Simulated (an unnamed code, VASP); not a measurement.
Two plane-wave programs on Zr2SiC2

```
Zr Si C
1.0
     3.78561    0.00000    0.00000
    -1.74568    3.54144    0.00000
    -0.13706   -2.21402    5.88194
Zr Si C
2 1 2
Direct
  0.21752 0.44384 0.19775
  0.76007 0.55963 0.80218
  0.07217 0.98973 0.49996
  0.08157 0.21047 0.81903
  0.86867 0.79633 0.18108
```

Change from the starting cell: the structure that the rattled cell fell into.

Alike in both runs: task relaxation of cell and atoms; functional PBE; k mesh 6 × 6 × 4; occupations gaussian, width 0.1 eV; no spin polarisation.

|  | VASP | unnamed code |
| --- | --- | --- |
| version | VASP 6.6.1 | unnamed code |
| potentials or method | VASP PAW PBE potentials, release 64 (Zr_sv, Si, C) | scalar-relativistic, plane waves, PAW |
| plane-wave cutoff (eV) | 600 | 420 |
| valence electrons in the cell | 36 | 36 |

The unnamed code gave:

* gap on the k mesh at the Fermi level, each at its own relaxed structure (eV): none
* relaxed volume (Å³/atom): 15.75
* relaxed length of the cell vector where the two differ most in proportion (Å): 3.949

Task: Estimate VASP's values.

Result: gap on the k mesh at the Fermi level, each at its own relaxed structure (eV): none; relaxed volume (Å³/atom): 15.77; relaxed length of the cell vector where the two differ most in proportion (Å): 3.954.

A gap of «none» marks a metal or a gap that the smearing closes.

Time and hardware:

|  | VASP | unnamed code |
| --- | --- | --- |
| wall time | not given | 80 s |
| run on | 1 core | 1 thread |
| processor | Intel Xeon Platinum 8259CL (Skylake/Cascade Lake) | Arm Neoverse V2 |
| launch command | `mpirun -np 1 vasp_std > vasp.out` | `dft run input.yaml --threads 1 --pin off --max-ram 2560MiB --backend cpu --events-out ev --progress --plain --runs-dir out` |

Each time is that of a single run on a host shared with other jobs, which can slow it. The unnamed code's time covers its whole relaxation, of 7 steps. The unnamed code was a development build. These times show the scale of the cost.
